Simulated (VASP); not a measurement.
# Na2S (Fm-3m) in VASP: single point with HSE06

Aim: the single point of Na2S with HSE06.

Program: VASP 6.6.1. These are calculated values, not measurements. Logs are shortened: lines on timing, memory, paths and dates and some standing lists are left out, and cuts for length are marked.

## (1) The cell of the first run

Symmetry: Fm-3m, No. 225, cubic system. The conventional cell has a = 6.511 Å, b = 6.511 Å, c = 6.511 Å, α = 90.00°, β = 90.00°, γ = 90.00°. Na (site symmetry -43m) has 4 S at 2.82 Å and 6 Na at 3.26 Å within 3.7 Å. S (site symmetry m-3m) has 8 Na at 2.82 Å within 3.7 Å.

## (2) Single point, HSE06

POSCAR reads:

```
Na2S
1.0
    0.0000000000      3.2554286299      3.2554286299
    3.2554286299      0.0000000000      3.2554286299
    3.2554286299      3.2554286299      0.0000000000
Na S
2 1
Direct
    0.2500000000      0.2500000000      0.2500000000
    0.7500000000      0.7500000000      0.7500000000
    0.0000000000      0.0000000000      0.0000000000
```

INCAR.step1 reads:

```
ALGO = Normal
EDIFF = 1E-5
ENCUT = 400
GGA = PE
GGA_COMPAT = False
ISIF = 2
ISMEAR = 0
ISYM = 0
LASPH = True
LCHARG = False
LREAL = False
LWAVE = True
NBANDS = 17
NELM = 120
PREC = Accurate
SIGMA = 0.01
```

INCAR.step2 reads:

```
ALGO = Normal
EDIFF = 1E-6
ENCUT = 400
GGA = PE
GGA_COMPAT = False
HFSCREEN = 0.2079
ISIF = 2
ISMEAR = 0
ISTART = 1
ISYM = 0
LASPH = True
LCHARG = False
LHFCALC = True
LREAL = False
LWAVE = False
NBANDS = 17
NELM = 120
PREC = Accurate
PRECFOCK = Normal
SIGMA = 0.01
```

KPOINTS reads:

```
k-points
0
Gamma
  4 4 4
```

Potentials or basis: VASP PAW PBE potentials, release 64 (Na_pv, S).

Started as:

```
cat potpaw_PBE.64/Na_pv/POTCAR potpaw_PBE.64/S/POTCAR > POTCAR
cp INCAR.step1 INCAR
mpirun -np 1 vasp_std > vasp.out
cp INCAR.step2 INCAR
mpirun -np 1 vasp_std > vasp.out
```

OUTCAR:

```text
EDIFF = 1E-6
   ENCUT = 400
   GGA = PE
   HFSCREEN = 0.2079
   ISIF = 2
   ISMEAR = 0
   ISTART = 1
   ISYM = 0
   LASPH = True
   LHFCALC = True
   LREAL = False
   NELM = 120
   PREC = Accurate
   PRECFOCK = Normal

 ion  position               nearest neighbor table
   1  0.250  0.250  0.250-
   2  0.750  0.750  0.750-
   3  0.000  0.000  0.000-

IMPORTANT INFORMATION: All symmetrisations will be switched off!
NOSYMM: (Re-)initialisation of all symmetry stuff for point group C_1.

----------------------------------------------------------------------------------------

                                     Primitive cell

  volume of cell :      69.0009

  direct lattice vectors                    reciprocal lattice vectors
     0.000000000  3.255428630  3.255428630    -0.153589606  0.153589606  0.153589606
     3.255428630  0.000000000  3.255428630     0.153589606 -0.153589606  0.153589606
     3.255428630  3.255428630  0.000000000     0.153589606  0.153589606 -0.153589606

  length of vectors
     4.603871320  4.603871320  4.603871320     0.266025001  0.266025001  0.266025001

  position of ions in fractional coordinates (direct lattice)
     0.250000000  0.250000000  0.250000000
     0.750000000  0.750000000  0.750000000
     0.000000000  0.000000000  0.000000000

  ion indices of the primitive-cell ions
   primitive index   ion index
                 1           1
                 2           2
                 3           3

----------------------------------------------------------------------------------------

 KPOINTS: k-points

Automatic generation of k-mesh.
 Grid dimensions read from file:
 generate k-points for:    4    4    4

 Generating k-lattice:

  Cartesian coordinates                     Fractional coordinates (reciprocal lattice)
    -0.038397401  0.038397401  0.038397401     0.250000000  0.000000000  0.000000000
     0.038397401 -0.038397401  0.038397401     0.000000000  0.250000000  0.000000000
     0.038397401  0.038397401 -0.038397401     0.000000000  0.000000000  0.250000000

  Length of vectors
     0.066506250  0.066506250  0.066506250

  Shift w.r.t. Gamma in fractional coordinates (k-lattice)
     0.000000000  0.000000000  0.000000000

 Subroutine IBZKPT returns following result:
 ===========================================

 Found     36 irreducible k-points:

 Following reciprocal coordinates:
            Coordinates               Weight
  0.000000  0.000000  0.000000      1.000000
  0.250000  0.000000  0.000000      2.000000
  0.000000  0.250000  0.000000      2.000000
  0.000000  0.000000  0.250000      2.000000
  0.250000  0.250000  0.250000      2.000000
  0.500000  0.000000  0.000000      1.000000
[... 16 lines left out ...]
  0.250000  0.500000  0.500000      2.000000
  0.500000  0.000000  0.250000      2.000000
 [... further k-points ...]
   k-points           NKPTS =     36   k-points in BZ     NKDIM =     64   number of bands    NBANDS=     17
   number of dos      NEDOS =    301   number of ions     NIONS =      3
   total plane-waves  NPLWV =  27000
   dimension x,y,z NGX =    30 NGY =   30 NGZ =   30
   dimension x,y,z NGXF=    60 NGYF=   60 NGZF=   60
   ions per type =               2   1
   NGX,Y,Z   is equivalent  to a cutoff of  10.83, 10.83, 10.83 a.u.
   NGXF,Y,Z  is equivalent  to a cutoff of  21.67, 21.67, 21.67 a.u.
 SYSTEM =  unknown system
   PREC   = accura    normal or accurate (medium, high low for compatibility)
   ISTART =      1    job   : 0-new  1-cont  2-samecut
   ICHARG =      0    charge: 1-file 2-atom 10-const
   ISPIN  =      1    spin polarized calculation?
   LNONCOLLINEAR =      F non collinear calculations
   LSORBIT =      F    spin-orbit coupling
   LASPH  =      T    aspherical Exc in radial PAW
   ENCUT  =  400.0 eV  29.40 Ry    5.42 a.u.   7.51  7.51  7.51*2*pi/ulx,y,z
   NELM   =    120;   NELMIN=  2; NELMDL=  0     # of ELM steps
   EDIFF  = 0.1E-05   stopping-criterion for ELM
   LREAL  =      F    real-space projection
   EDIFFG = 0.1E-04   stopping-criterion for IOM
   NSW    =      0    number of steps for IOM
   IBRION =     -1    ionic relax: 0-MD 1-quasi-New 2-CG
   NFREE  =      0    steps in history (QN), initial steepest desc. (CG)
   ISIF   =      2    stress and relaxation
   ISYM   =      0    0-nonsym 1-usesym 2-fastsym
   POTIM  = 0.5000    time-step for ionic-motion
   TEBEG  =    0.0;   TEEND  =   0.0 temperature during run
   PSTRESS=    0.0 pullay stress
   NELECT =      20.0000    total number of electrons
   NUPDOWN=      -1.0000    fix difference up-down
   EMIN   =  10.00;   EMAX   =-10.00  energy-range for DOS
   EFERMI =   0.00;   METHOD = LEGACY
   ISMEAR =     0;   SIGMA  =   0.01  broadening in eV -4-tet -1-fermi 0-gaus
   EFERMI_NEDOS =   21; number of points for ismear=-14 and -15
   IALGO  =     38    algorithm
   IMIX   =      1    mixing-type and parameters
     AMIX     =   0.40;   BMIX     =  1.00
     AMIX_MAG =   1.60;   BMIX_MAG =  1.00
  volume/ion in A,a.u.               =      23.00       155.21
  Fermi-wavevector in a.u.,A,eV,Ry     =   1.083428  2.047382 15.970734  1.173816
  Thomas-Fermi vector in A             =   2.219494
   LORBIT       =      0    0 simple, 1 ext, 2 COOP (PROOUT), +10 PAW based schemes
   GGA     = PE    functional components
   LHFCALC =     T    Hartree Fock is set to
   PRECFOCK=normal    Normal, Fast or Accurate (Low or Medium for compatibility)
   ENCUT4O =  -1.0   cutoff for four orbital integrals eV
   NKREDX  =     1    reduce k-point grid by
   NKREDY  =     1    reduce k-point grid by
   NKREDZ  =     1    reduce k-point grid by
   AEXX    =    0.2500 exact exchange contribution
   HFSCREEN=    0.2079 screening length (either q_TF or 0.3 A-1)
   HFSCREENC=   0.2079 screening length for correlation (either q_TF or 0.3 A-1)
   ENCUTFOCK=  -1.0 apply spherical cutoff to Coloumb kernel
   IVDW    =     0    specifies the selected vdW correction
   LEPSILON=     F    determine dielectric tensor
   LRPA    =     F    only Hartree local field effects (RPA)
 non-spin polarized calculation
 Gauss-broadening in eV      SIGMA  =   0.01
  energy-cutoff  :      400.00
  volume of cell :       69.00
 maximum number of plane-waves:      1283
  NGX = 24; NGY = 24; NGZ = 24

 number of electron      19.9999976 magnetization

 Free energy of the ion-electron system (eV)
  ---------------------------------------------------
  ext. energy  EPLUGINS =         0.00000000
  ---------------------------------------------------
  free energy    TOTEN  =       -11.50084877 eV

  energy without entropy =      -11.50084877  energy(sigma->0) =      -11.50084877

 E-fermi :  -0.4155     XC(G=0):  -6.5775

 val. band max:       -0.4713328875   @ k =   0.0000   0.0000   0.0000
 cond. band min:       3.0463991187   @ k =   0.0000   0.0000   0.0000
 fundamental gap:      3.5177320062
 Fermi energy:        -0.4154596945

 k-point     1 :       0.0000    0.0000    0.0000
  band No.  band energies     occupation
      1     -24.9998      2.00000
      2     -24.9998      2.00000
      3     -24.9998      2.00000
      4     -24.9477      2.00000
      5     -24.9477      2.00000
      6     -24.9477      2.00000
[... 9 lines left out ...]
     16      10.1514      0.00000
     17      12.0317      0.00000

 k-point     2 :       0.2500    0.0000    0.0000
  band No.  band energies     occupation
      1     -24.9952      2.00000
      2     -24.9928      2.00000
      3     -24.9928      2.00000
      4     -24.9594      2.00000
      5     -24.9559      2.00000
      6     -24.9558      2.00000
[... 9 lines left out ...]
     16       9.9475      0.00000
     17      11.1333      0.00000

 k-point     3 :       0.0000    0.2500    0.0000
  band No.  band energies     occupation
      1     -24.9952      2.00000
      2     -24.9928      2.00000
      3     -24.9928      2.00000
      4     -24.9594      2.00000
      5     -24.9559      2.00000
      6     -24.9558      2.00000
[... 9 lines left out ...]
     16       9.9475      0.00000
     17      11.1333      0.00000

 k-point     4 :       0.0000    0.0000    0.2500
  band No.  band energies     occupation
      1     -24.9952      2.00000
      2     -24.9928      2.00000
      3     -24.9928      2.00000
      4     -24.9594      2.00000
      5     -24.9559      2.00000
      6     -24.9558      2.00000
[... 9 lines left out ...]
     16       9.9475      0.00000
     17      11.1333      0.00000

 k-point     5 :       0.2500    0.2500    0.2500
  band No.  band energies     occupation
      1     -24.9952      2.00000
      2     -24.9928      2.00000
      3     -24.9928      2.00000
      4     -24.9593      2.00000
      5     -24.9559      2.00000
      6     -24.9559      2.00000
[... 9 lines left out ...]
     16       9.9475      0.00000
     17      11.1333      0.00000

 k-point     6 :       0.5000    0.0000    0.0000
  band No.  band energies     occupation
      1     -24.9831      2.00000
      2     -24.9772      2.00000
      3     -24.9758      2.00000
      4     -24.9758      2.00000
      5     -24.9736      2.00000
      6     -24.9736      2.00000
[... 9 lines left out ...]
     16      12.3544      0.00000
     17      12.3544      0.00000
[... 281 lines left out ...]
 k-point    21 :       0.0000    0.2500    0.5000
  band No.  band energies     occupation
      1     -25.0119      2.00000
      2     -25.0020      2.00000
      3     -25.0006      2.00000
      4     -24.9520      2.00000
      5     -24.9504      2.00000
      6     -24.9456      2.00000
[... 9 lines left out ...]
     16      12.4536      0.00000
     17      13.0792      0.00000

 k-point    22 :      -0.2500    0.2500   -0.2500
  band No.  band energies     occupation
      1     -25.0119      2.00000
      2     -25.0020      2.00000
      3     -25.0006      2.00000
      4     -24.9520      2.00000
      5     -24.9504      2.00000
      6     -24.9456      2.00000
[... 9 lines left out ...]
     16      12.4536      0.00000
     17      13.0793      0.00000

 k-point    23 :       0.2500    0.5000    0.5000
  band No.  band energies     occupation
      1     -25.0119      2.00000
      2     -25.0020      2.00000
      3     -25.0006      2.00000
      4     -24.9520      2.00000
      5     -24.9504      2.00000
      6     -24.9456      2.00000
[... 9 lines left out ...]
     16      12.4536      0.00000
     17      13.0792      0.00000

 k-point    24 :       0.5000    0.0000    0.2500
  band No.  band energies     occupation
      1     -25.0119      2.00000
      2     -25.0020      2.00000
      3     -25.0006      2.00000
      4     -24.9520      2.00000
      5     -24.9504      2.00000
      6     -24.9456      2.00000
[... 9 lines left out ...]
     16      12.4536      0.00000
     17      13.0792      0.00000

 [... further k-points ...]

------------------------ aborting loop because EDIFF is reached ----------------------------------------

  FORCE on cell =-STRESS in cart. coord.  units (eV):
  Direction    XX          YY          ZZ          XY          YZ          ZX
  --------------------------------------------------------------------------------------
  -------------------------------------------------------------------------------------
  Total        0.0083257      0.0083281      0.0083212     -0.0000269     -0.0000252     -0.0000275
  in kB        0.1933197      0.1933762      0.1932157     -0.0006255     -0.0005843     -0.0006377
  external PRESSURE =       0.1933039 kB  Pullay stress =       0.0000000 kB

 VOLUME and BASIS-vectors are now :
 -----------------------------------------------------------------------------
  energy-cutoff  :      400.00
  volume of cell :       69.00
      direct lattice vectors                 reciprocal lattice vectors
     0.000000000  3.255428630  3.255428630    -0.153589606  0.153589606  0.153589606
     3.255428630  0.000000000  3.255428630     0.153589606 -0.153589606  0.153589606
     3.255428630  3.255428630  0.000000000     0.153589606  0.153589606 -0.153589606

 POSITION                                       TOTAL-FORCE (eV/Angst)
 -----------------------------------------------------------------------------------
      1.62771      1.62771      1.62771        -0.000000      0.000000     -0.000000
      4.88314      4.88314      4.88314         0.000000     -0.000000     -0.000000
      0.00000      0.00000      0.00000         0.000000      0.000000      0.000000
 -----------------------------------------------------------------------------------
    total drift:                                0.000000      0.000000      0.000000

  FREE ENERGIE OF THE ION-ELECTRON SYSTEM (eV)
  ---------------------------------------------------
  free  energy   TOTEN  =       -11.5008487683 eV

  energy  without entropy=      -11.5008487683  energy(sigma->0) =      -11.50084877
```

Run time: 52 min. Hardware: 1 thread of Oxide Virtual Turin-like, shared host; peak memory 0.25 GiB.

Results:

- Free energy: -11.5008 eV
- Pressure: 0.0 GPa
- Band gap on the k mesh: 3.52 eV

Caveat: the PAW data sets were made with another functional, which shifts forces and pressure a little.
